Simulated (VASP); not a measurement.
PC, 2 atoms in the cell. It takes space group Fm-3m (No. 225, cubic). The conventional cell has a = 4.164 Å, b = 4.164 Å, c = 4.164 Å, α = 90.00°, β = 90.00°, γ = 90.00°. P (site symmetry m-3m) has 6 C at 2.08 Å within 2.8 Å. Within 2.8 Å of C (site symmetry m-3m) lie 6 P at 2.08 Å. The cell was generated, and may not be a known phase.

* Program: VASP 6.6.1
* Task: single point
* Functional: PBE
* Potentials or basis: VASP PAW PBE potentials, release 64 (P, C)
* Cutoff: 600 eV
* k mesh: 22 × 22 × 22
* Occupations: gaussian, width 0.1 eV
* Spin: no spin polarisation
* Dipole correction: no
* Further INCAR settings: ALGO = Normal; EDIFF = 1e-06; NBANDS = 12

Potentials or basis: VASP PAW PBE potentials, release 64 (P, C).

The run is started by

```sh
$ cat potpaw_PBE.64/P/POTCAR potpaw_PBE.64/C/POTCAR > POTCAR
$ mpirun -np 1 vasp_std > vasp.out
```

Hardware: 1 thread of Intel Xeon 8481C, on a shared host.

Problem. Estimate the wall time of this run.

Solution. Wall time 40 s on 1 thread of Intel Xeon 8481C, on a shared host, peak memory 0.2 GiB. Counts: scf iterations 11, k points 328.
